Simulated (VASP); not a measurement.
# AlGa3As4 (P-43m) in VASP: notebook

Runs on AlGa3As4. Level: r2SCAN. Tasks: single point.

Program: VASP 6.6.1. These are calculated values, not measurements. Logs are shortened: lines on timing, memory, paths and dates and some standing lists are left out, and cuts for length are marked.

**1. The cell of the first run**

The structure is cubic, space group P-43m (No. 215). Conventional cell: a = 5.670 Å, b = 5.670 Å, c = 5.670 Å, α = 90.00°, β = 90.00°, γ = 90.00°. Within 3.2 Å of Al (site symmetry -43m) lie 4 As at 2.45 Å. Within 3.2 Å of As (site symmetry 3m) lie 1 Al at 2.45 Å and 3 Ga at 2.46 Å. Ga (site symmetry -42m) has 4 As at 2.46 Å within 3.2 Å.

**2. Single point, r2SCAN**

The input, POSCAR:

```
AlGa3As4
1.0
    5.6700339051      0.0000000000      0.0000000000
    0.0000000000      5.6700339051      0.0000000000
    0.0000000000      0.0000000000      5.6700339051
Al As Ga
1 4 3
Direct
    0.0000000000      0.0000000000      0.0000000000
    0.2497401046      0.2497401046      0.2497401046
    0.7502598954      0.7502598954      0.2497401046
    0.7502598954      0.2497401046      0.7502598954
    0.2497401046      0.7502598954      0.7502598954
    0.5000000000      0.5000000000      0.0000000000
    0.5000000000      0.0000000000      0.5000000000
    0.0000000000      0.5000000000      0.5000000000
```

The input, INCAR.step1:

```
PREC = Accurate
ENCUT = 550
ISMEAR = -1
SIGMA = 0.02
LREAL = F
LASPH = T
NELM = 120
NBANDS = 41
GGA = PE
ALGO = Normal
EDIFF = 1E-5
LWAVE = T
LCHARG = F
GGA_COMPAT = F
```

The input, INCAR.step2:

```
PREC = Accurate
ENCUT = 550
EDIFF = 1E-6
ISMEAR = -1
SIGMA = 0.02
LREAL = F
LASPH = T
NELM = 120
ALGO = Normal
ISIF = 2
LWAVE = F
LCHARG = F
METAGGA = R2SCAN
LMIXTAU = T
NBANDS = 41
ISTART = 1
GGA_COMPAT = F
```

The input, KPOINTS:

```
regular mesh
0
Gamma
  4 4 4
```

Potentials or basis: VASP PAW PBE potentials, release 64 (Al, As, Ga_d).

The run is started by

```console
cat potpaw_PBE.64/Al/POTCAR potpaw_PBE.64/As/POTCAR potpaw_PBE.64/Ga_d/POTCAR > POTCAR
cp INCAR.step1 INCAR
mpirun -np 1 vasp_std > vasp.out
cp INCAR.step2 INCAR
mpirun -np 1 vasp_std > vasp.out
```

OUTCAR:

```text
PREC = Accurate
   ENCUT = 550
   EDIFF = 1E-6
   ISMEAR = -1
   LREAL = F
   LASPH = T
   NELM = 120
   ISIF = 2
   METAGGA = R2SCAN
   ISTART = 1

 ion  position               nearest neighbor table
   1  0.000  0.000  0.000-   2 2.45   3 2.45   4 2.45   5 2.45
   2  0.250  0.250  0.250-   1 2.45   6 2.46   7 2.46   8 2.46
   3  0.750  0.750  0.250-   1 2.45   6 2.46   7 2.46   8 2.46
   4  0.750  0.250  0.750-   1 2.45   6 2.46   7 2.46   8 2.46
   5  0.250  0.750  0.750-   1 2.45   6 2.46   7 2.46   8 2.46
   6  0.500  0.500  0.000-   2 2.46   3 2.46   4 2.46   5 2.46
   7  0.500  0.000  0.500-   2 2.46   3 2.46   4 2.46   5 2.46
   8  0.000  0.500  0.500-   2 2.46   3 2.46   4 2.46   5 2.46

  LATTYP: Found a simple cubic cell.
 ALAT       =     5.6700339051

  Lattice vectors:

 A1 = (   5.6700339051,   0.0000000000,   0.0000000000)
 A2 = (   0.0000000000,   5.6700339051,   0.0000000000)
 A3 = (   0.0000000000,   0.0000000000,   5.6700339051)

Analysis of symmetry for initial positions (statically):
=====================================================================
 Subroutine PRICEL returns:
 Original cell was already a primitive cell.

 Routine SETGRP: Setting up the symmetry group for a
 simple cubic supercell.

 Subroutine GETGRP returns: Found 24 space group operations
 (whereof 24 operations were pure point group operations)
 out of a pool of 48 trial point group operations.

The static configuration has the point symmetry T_d .

Analysis of symmetry for dynamics (positions and initial velocities):
=====================================================================
 Subroutine PRICEL returns:
 Original cell was already a primitive cell.

 Routine SETGRP: Setting up the symmetry group for a
 simple cubic supercell.

 Subroutine GETGRP returns: Found 24 space group operations
 (whereof 24 operations were pure point group operations)
 out of a pool of 48 trial point group operations.

The dynamic configuration has the point symmetry T_d .

 Subroutine INISYM returns: Found 24 space group operations
 (whereof 24 operations are pure point group operations),
 and found     1 'primitive' translations

----------------------------------------------------------------------------------------

                                     Primitive cell

  volume of cell :     182.2875

  direct lattice vectors                    reciprocal lattice vectors
     5.670033905  0.000000000  0.000000000     0.176365788  0.000000000  0.000000000
     0.000000000  5.670033905  0.000000000     0.000000000  0.176365788  0.000000000
     0.000000000  0.000000000  5.670033905     0.000000000  0.000000000  0.176365788

  length of vectors
     5.670033905  5.670033905  5.670033905     0.176365788  0.176365788  0.176365788

  position of ions in fractional coordinates (direct lattice)
     0.000000000  0.000000000  0.000000000
     0.249740105  0.249740105  0.249740105
     0.750259895  0.750259895  0.249740105
     0.750259895  0.249740105  0.750259895
     0.249740105  0.750259895  0.750259895
     0.500000000  0.500000000  0.000000000
     0.500000000  0.000000000  0.500000000
     0.000000000  0.500000000  0.500000000

  ion indices of the primitive-cell ions
   primitive index   ion index
                 1           1
                 2           2
                 3           3
                 4           4
                 5           5
                 6           6
                 7           7
                 8           8

----------------------------------------------------------------------------------------

 KPOINTS: regular mesh

Automatic generation of k-mesh.
 Grid dimensions read from file:
 generate k-points for:    4    4    4

 Generating k-lattice:

  Cartesian coordinates                     Fractional coordinates (reciprocal lattice)
     0.044091447  0.000000000  0.000000000     0.250000000  0.000000000  0.000000000
     0.000000000  0.044091447  0.000000000     0.000000000  0.250000000  0.000000000
     0.000000000  0.000000000  0.044091447     0.000000000  0.000000000  0.250000000

  Length of vectors
     0.044091447  0.044091447  0.044091447

  Shift w.r.t. Gamma in fractional coordinates (k-lattice)
     0.000000000  0.000000000  0.000000000

 Subroutine IBZKPT returns following result:
 ===========================================

 Found     10 irreducible k-points:

 Following reciprocal coordinates:
            Coordinates               Weight
  0.000000  0.000000  0.000000      1.000000
  0.250000  0.000000  0.000000      6.000000
  0.500000  0.000000  0.000000      3.000000
  0.250000  0.250000  0.000000     12.000000
  0.500000  0.250000  0.000000     12.000000
  0.500000  0.500000  0.000000      3.000000
  0.250000  0.250000  0.250000      8.000000
  0.500000  0.250000  0.250000     12.000000
  0.500000  0.500000  0.250000      6.000000
  0.500000  0.500000  0.500000      1.000000
   k-points           NKPTS =     10   k-points in BZ     NKDIM =     10   number of bands    NBANDS=     41
   number of dos      NEDOS =    301   number of ions     NIONS =      8
   total plane-waves  NPLWV = 110592
   dimension x,y,z NGX =    48 NGY =   48 NGZ =   48
   dimension x,y,z NGXF=    96 NGYF=   96 NGZF=   96
   ions per type =               1   4   3
   NGX,Y,Z   is equivalent  to a cutoff of  14.07, 14.07, 14.07 a.u.
   NGXF,Y,Z  is equivalent  to a cutoff of  28.15, 28.15, 28.15 a.u.
 SYSTEM =  unknown system
   PREC   = accura    normal or accurate (medium, high low for compatibility)
   ISTART =      1    job   : 0-new  1-cont  2-samecut
   ICHARG =      0    charge: 1-file 2-atom 10-const
   ISPIN  =      1    spin polarized calculation?
   LNONCOLLINEAR =      F non collinear calculations
   LSORBIT =      F    spin-orbit coupling
   LASPH  =      T    aspherical Exc in radial PAW
   ENCUT  =  550.0 eV  40.42 Ry    6.36 a.u.  10.84 10.84 10.84*2*pi/ulx,y,z
   NELM   =    120;   NELMIN=  2; NELMDL=  0     # of ELM steps
   EDIFF  = 0.1E-05   stopping-criterion for ELM
   LREAL  =      F    real-space projection
   EDIFFG = 0.1E-04   stopping-criterion for IOM
   NSW    =      0    number of steps for IOM
   IBRION =     -1    ionic relax: 0-MD 1-quasi-New 2-CG
   NFREE  =      0    steps in history (QN), initial steepest desc. (CG)
   ISIF   =      2    stress and relaxation
   ISYM   =      2    0-nonsym 1-usesym 2-fastsym
   POTIM  = 0.5000    time-step for ionic-motion
   TEBEG  =    0.0;   TEEND  =   0.0 temperature during run
   PSTRESS=    0.0 pullay stress
   NELECT =      62.0000    total number of electrons
   NUPDOWN=      -1.0000    fix difference up-down
   EMIN   =  10.00;   EMAX   =-10.00  energy-range for DOS
   EFERMI =   0.00;   METHOD = LEGACY
   ISMEAR =    -1;   SIGMA  =   0.02  broadening in eV -4-tet -1-fermi 0-gaus
   EFERMI_NEDOS =   21; number of points for ismear=-14 and -15
   IALGO  =     38    algorithm
   IMIX   =      4    mixing-type and parameters
     AMIX     =   0.40;   BMIX     =  1.00
     AMIX_MAG =   1.60;   BMIX_MAG =  1.00
  volume/ion in A,a.u.               =      22.79       153.77
  Fermi-wavevector in a.u.,A,eV,Ry     =   1.142755  2.159494 17.767694  1.305889
  Thomas-Fermi vector in A             =   2.279452
   LORBIT       =      0    0 simple, 1 ext, 2 COOP (PROOUT), +10 PAW based schemes
   METAGGA = R2SCAN    functional components
   LHFCALC =     F    Hartree Fock is set to
   AEXX    =    0.0000 exact exchange contribution
   IVDW    =     0    specifies the selected vdW correction
   LEPSILON=     F    determine dielectric tensor
   LRPA    =     F    only Hartree local field effects (RPA)
 non-spin polarized calculation
  energy-cutoff  :      550.00
  volume of cell :      182.29
 maximum number of plane-waves:      5400
 NGX is ok and might be reduce to    48
   NGX = 21   NGY = 21   NGZ = 21

 number of electron      62.0000000 magnetization

 Free energy of the ion-electron system (eV)
  ---------------------------------------------------
  ext. energy  EPLUGINS =         0.00000000
  ---------------------------------------------------
  free energy    TOTEN  =      -103.82753822 eV

  energy without entropy =     -103.82753822  energy(sigma->0) =     -103.82753822

 E-fermi :   4.0309     XC(G=0): -10.0181

 val. band max:        3.5914122568   @ k =   0.0000   0.0000   0.0000
 cond. band min:       4.8754069914   @ k =   0.0000   0.0000   0.0000
 fundamental gap:      1.2839947347
 Fermi energy:         4.0308804336

 k-point     1 :       0.0000    0.0000    0.0000
  band No.  band energies     occupation
      1     -11.5964      2.00000
      2     -11.5964      2.00000
      3     -11.5964      2.00000
      4     -11.4978      2.00000
      5     -11.4978      2.00000
      6     -11.4978      2.00000
[... 33 lines left out ...]
     40       7.8027      0.00000
     41       7.8027      0.00000

 k-point     2 :       0.2500    0.0000    0.0000
  band No.  band energies     occupation
      1     -11.5920      2.00000
      2     -11.5920      2.00000
      3     -11.5897      2.00000
      4     -11.5110      2.00000
      5     -11.4962      2.00000
      6     -11.4962      2.00000
[... 33 lines left out ...]
     40       8.7482      0.00000
     41       8.7482      0.00000

 k-point     3 :       0.5000    0.0000    0.0000
  band No.  band energies     occupation
      1     -11.5872      2.00000
      2     -11.5872      2.00000
      3     -11.5805      2.00000
      4     -11.5262      2.00000
      5     -11.4907      2.00000
      6     -11.4907      2.00000
[... 33 lines left out ...]
     40       9.5859      0.00000
     41       9.5859      0.00000

 k-point     4 :       0.2500    0.2500    0.0000
  band No.  band energies     occupation
      1     -11.5938      2.00000
      2     -11.5869      2.00000
      3     -11.5792      2.00000
      4     -11.5231      2.00000
      5     -11.4954      2.00000
      6     -11.4951      2.00000
[... 33 lines left out ...]
     40       8.7804      0.00000
     41       9.4851      0.00000

 k-point     5 :       0.5000    0.2500    0.0000
  band No.  band energies     occupation
      1     -11.5926      2.00000
      2     -11.5801      2.00000
      3     -11.5697      2.00000
      4     -11.5374      2.00000
      5     -11.4925      2.00000
      6     -11.4908      2.00000
[... 33 lines left out ...]
     40       9.3666      0.00000
     41       9.4478      0.00000

 k-point     6 :       0.5000    0.5000    0.0000
  band No.  band energies     occupation
      1     -11.5947      2.00000
      2     -11.5618      2.00000
      3     -11.5618      2.00000
      4     -11.5598      2.00000
      5     -11.4903      2.00000
      6     -11.4895      2.00000
[... 33 lines left out ...]
     40       9.7787      0.00000
     41       9.8067      0.00000

 k-point     7 :       0.2500    0.2500    0.2500
  band No.  band energies     occupation
      1     -11.5960      2.00000
      2     -11.5767      2.00000
      3     -11.5767      2.00000
      4     -11.5336      2.00000
      5     -11.4947      2.00000
      6     -11.4947      2.00000
[... 33 lines left out ...]
     40       9.0435      0.00000
     41      10.1072      0.00000

 k-point     8 :       0.5000    0.2500    0.2500
  band No.  band energies     occupation
      1     -11.5952      2.00000
      2     -11.5740      2.00000
      3     -11.5662      2.00000
      4     -11.5461      2.00000
      5     -11.4935      2.00000
      6     -11.4916      2.00000
[... 33 lines left out ...]
     40       9.5067      0.00000
     41       9.6886      0.00000

 k-point     9 :       0.5000    0.5000    0.2500
  band No.  band energies     occupation
      1     -11.5965      2.00000
      2     -11.5624      2.00000
      3     -11.5624      2.00000
      4     -11.5614      2.00000
      5     -11.4920      2.00000
      6     -11.4920      2.00000
[... 33 lines left out ...]
     40       8.8543      0.00000
     41       9.1056      0.00000

 k-point    10 :       0.5000    0.5000    0.5000
  band No.  band energies     occupation
      1     -11.5983      2.00000
      2     -11.5631      2.00000
      3     -11.5631      2.00000
      4     -11.5631      2.00000
      5     -11.4943      2.00000
      6     -11.4943      2.00000
[... 33 lines left out ...]
     40       8.6840      0.00000
     41       8.7046      0.00000

------------------------ aborting loop because EDIFF is reached ----------------------------------------

  FORCE on cell =-STRESS in cart. coord.  units (eV):
  Direction    XX          YY          ZZ          XY          YZ          ZX
  --------------------------------------------------------------------------------------
  -------------------------------------------------------------------------------------
  Total        0.0317737      0.0317737      0.0317737      0.0000000      0.0000000      0.0000000
  in kB        0.2792681      0.2792681      0.2792681      0.0000000      0.0000000      0.0000000
  external PRESSURE =       0.2792681 kB  Pullay stress =       0.0000000 kB

 VOLUME and BASIS-vectors are now :
 -----------------------------------------------------------------------------
  energy-cutoff  :      550.00
  volume of cell :      182.29
      direct lattice vectors                 reciprocal lattice vectors
     5.670033905  0.000000000  0.000000000     0.176365788  0.000000000  0.000000000
     0.000000000  5.670033905  0.000000000     0.000000000  0.176365788  0.000000000
     0.000000000  0.000000000  5.670033905     0.000000000  0.000000000  0.176365788

 POSITION                                       TOTAL-FORCE (eV/Angst)
 -----------------------------------------------------------------------------------
      0.00000      0.00000      0.00000         0.000000      0.000000      0.000000
      1.41603      1.41603      1.41603        -0.006393     -0.006393     -0.006393
      4.25400      4.25400      1.41603         0.006393      0.006393     -0.006393
      4.25400      1.41603      4.25400         0.006393     -0.006393      0.006393
      1.41603      4.25400      4.25400        -0.006393      0.006393      0.006393
      2.83502      2.83502      0.00000         0.000000      0.000000      0.000000
      2.83502      0.00000      2.83502         0.000000      0.000000      0.000000
      0.00000      2.83502      2.83502         0.000000      0.000000      0.000000
 -----------------------------------------------------------------------------------
    total drift:                                0.000000      0.000000     -0.000000

  FREE ENERGIE OF THE ION-ELECTRON SYSTEM (eV)
  ---------------------------------------------------
  free  energy   TOTEN  =      -103.8275382249 eV

  energy  without entropy=     -103.8275382249  energy(sigma->0) =     -103.82753822
```

It took 3.9 min on 1 thread of Intel Xeon Platinum 8375C at 2.90GHz (Ice Lake), shared host; peak memory 0.4 GiB.

Results:

| Property | Result |
| --- | --- |
| Free energy | -103.8275 eV |
| Pressure | 0.0 GPa |
| Largest force | 0.011 eV/Å |
| Band gap on the k mesh | 1.28 eV |

Forces in eV/Å, atoms in the order of the input:
```
Al   0.000  0.000  0.000
As  -0.006 -0.006 -0.006
As   0.006  0.006 -0.006
As   0.006 -0.006  0.006
As  -0.006  0.006  0.006
Ga   0.000  0.000  0.000
Ga   0.000  0.000  0.000
Ga   0.000  0.000  0.000
```

Caveat: the PAW data sets were made with another functional, which shifts forces and pressure a little. A k mesh can miss the band edges.

**3. Single point, r2SCAN**

POSCAR is that of step 2.

The input, INCAR.step1:

```
  ALGO = Normal
  EDIFF = 1E-5
  ENCUT = 550
  GGA = PE
  GGA_COMPAT = F
  ISMEAR = 0
  LASPH = T
  LCHARG = F
  LREAL = F
  LWAVE = T
  NBANDS = 41
  NELM = 120
  PREC = Accurate
  SIGMA = 0.01
```

The input, INCAR.step2:

```
  ALGO = Normal
  EDIFF = 1E-6
  ENCUT = 550
  GGA_COMPAT = F
  ISIF = 2
  ISMEAR = 0
  ISTART = 1
  LASPH = T
  LCHARG = F
  LMIXTAU = T
  LREAL = F
  LWAVE = F
  METAGGA = R2SCAN
  NBANDS = 41
  NELM = 120
  PREC = Accurate
  SIGMA = 0.01
```

The input, KPOINTS:

```
k-points
0
Gamma
  4 4 4
```

Potentials or basis: VASP PAW PBE potentials, release 64 (Al, As, Ga_d).

The run is started by

```console
cat potpaw_PBE.64/Al/POTCAR potpaw_PBE.64/As/POTCAR potpaw_PBE.64/Ga_d/POTCAR > POTCAR
cp INCAR.step1 INCAR
mpirun -np 1 vasp_std > vasp.out
cp INCAR.step2 INCAR
mpirun -np 1 vasp_std > vasp.out
```

Run time: 3.8 min. Hardware: 1 thread of Intel Xeon Platinum 8375C at 2.90GHz (Ice Lake), shared host; peak memory 0.4 GiB.

The run converged. Its results:

```yaml
Free_energy: -103.8275 eV
Pressure: 0.0 GPa
Largest_force: 0.011 eV/Å
Band_gap_on_the_k_mesh: 1.28 eV
```

Forces on the atoms (eV/Å):
```
Al   0.000  0.000  0.000
As  -0.006 -0.006 -0.006
As   0.006  0.006 -0.006
As   0.006 -0.006  0.006
As  -0.006  0.006  0.006
Ga   0.000  0.000  0.000
Ga   0.000  0.000  0.000
Ga   0.000  0.000  0.000
```

Levels at points of the mesh, in eV from the valence-band top:
```tsv
k point	band 28	band 29	band 30	band 31	band 32	band 33	band 34	band 35
(0.00, 0.00, 0.00)	-2.60	0.00	0.00	0.00	1.28	1.80	1.80	1.80
(0.50, 0.00, 0.00)	-1.68	-1.68	-1.57	-1.57	2.34	2.53	3.71	3.79
(0.50, 0.50, 0.00)	-1.19	-1.17	-1.17	-1.09	3.06	3.20	3.20	3.63
(0.50, 0.50, 0.50)	-1.07	-1.03	-1.03	-1.03	1.41	1.41	1.41	2.48
```

Caveat: the PAW data sets were made with another functional, which shifts forces and pressure a little.
